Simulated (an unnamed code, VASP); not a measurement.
One calculation of Hf2TaN2, two programs

```
CELL_PARAMETERS angstrom
1.63254 0.94255 7.70851
-1.63254 0.94255 7.70851
0.00000 -1.88510 7.70851
ATOMIC_POSITIONS crystal
Hf 0.56472 0.56472 0.56472
Hf 0.43528 0.43528 0.43528
Ta 0.00000 0.00000 0.00000
N 0.72130 0.72130 0.72130
N 0.27870 0.27870 0.27870
```

Alike in both runs: task single point; functional PBE; k mesh 6 × 6 × 6; occupations gaussian, width 0.1 eV; collinear spin.

|  | VASP | unnamed code |
| --- | --- | --- |
| version | VASP 6.6.1 | unnamed code |
| potentials or method | VASP PAW PBE potentials, release 64 (Hf_pv, Ta_pv, N) | scalar-relativistic, plane waves, PAW |
| plane-wave cutoff (eV) | 520 | 420 |
| valence electrons in the cell | 41 | 75 |

|  | VASP | unnamed code | unnamed code less VASP |
| --- | --- | --- | --- |
| gap on the k mesh at the Fermi level (eV) | none | none | - |
| pressure (GPa) | -0.8 | 0.0 | +0.76 |
| traceless stress, the component that is largest in VASP (GPa) | 0.11 | 0.00 | -0.110 |
| rms of the force components (eV/Å) | 0.064 | 0.008 | -0.0556 |
| net moment per atom (μB) | 0.00 | 0.00 | 0.000 |

Atom by atom the forces differ by 0.059 eV/Å (rms over components). A gap of «none» marks a metal or a gap that the smearing closes. VASP's potentials hold 41 valence electrons a cell and the unnamed code's 75, so a difference there can come from the potentials and not from the codes. The unnamed code's warnings: seeded moment not kept.

The k mesh is coarse, so the values compare programs but aren't converged. Neither program's run includes spin-orbit coupling.

Cost of the runs:

- unnamed code: 44 s of wall time on 1 thread of an Intel Xeon at 2.5 GHz (Skylake/Cascade Lake), started by `dft run input.yaml --threads 1 --pin off --max-ram 2560MiB --backend cpu --events-out ev --progress --plain --runs-dir out`.

Each time is that of a single run on a host shared with other jobs, which can slow it. A run may also have computed things that aren't shown. The unnamed code was a development build. These times show the scale of the cost.
